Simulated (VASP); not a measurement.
Set up this calculation in VASP 6.6.1, as the native input.

- Task: single point
- Functional: RPBE
- Potentials or basis: VASP PAW PBE potentials, release 64 (Al, Fe)
- Cutoff: 600 eV
- k mesh: 9 × 9 × 9
- Occupations: fermi-dirac, width 0.1 eV
- Spin: no spin polarisation
- Dipole correction: no
- Further INCAR settings: ALGO = Normal; EDIFF = 1e-06; NBANDS = 12

The structure of AlFe lies in POSCAR:

```
AlFe
1.0
    2.8919828415      0.0000000000      0.0000000000
    0.0000000000      2.8919828415      0.0000000000
    0.0000000000      0.0000000000      2.8919828415
Al Fe
1 1
Direct
    0.0000000000      0.0000000000      0.0000000000
    0.5000000000      0.5000000000      0.5000000000
```

The input as run:

INCAR

```
PREC = Accurate
ENCUT = 600
EDIFF = 1E-6
ISMEAR = -1
SIGMA = 0.1
LREAL = False
LASPH = True
NELM = 120
ALGO = Normal
ISIF = 2
LWAVE = False
LCHARG = False
GGA = RP
NBANDS = 12
GGA_COMPAT = False
```

KPOINTS

```
Automatic mesh
0
Gamma
  9 9 9
```

Potentials or basis: VASP PAW PBE potentials, release 64 (Al, Fe).

Run with:

```sh
$ cat potpaw_PBE.64/Al/POTCAR potpaw_PBE.64/Fe/POTCAR > POTCAR
$ mpirun -np 1 vasp_std > vasp.out
```

It gave:

| Quantity | Value |
| --- | --- |
| Pressure | -0.2 GPa |
| Band gap on the k mesh | zero (an odd number of electrons rules out a gap without spin polarisation) |

Caveat: the PAW data sets were made with another functional, which shifts forces and pressure a little; the run has no spin polarisation.

Wall time 9.4 s on 1 thread of AMD EPYC 7R43 64-Core Processor (Zen 3), with other jobs on the host, peak memory 0.11 GiB.
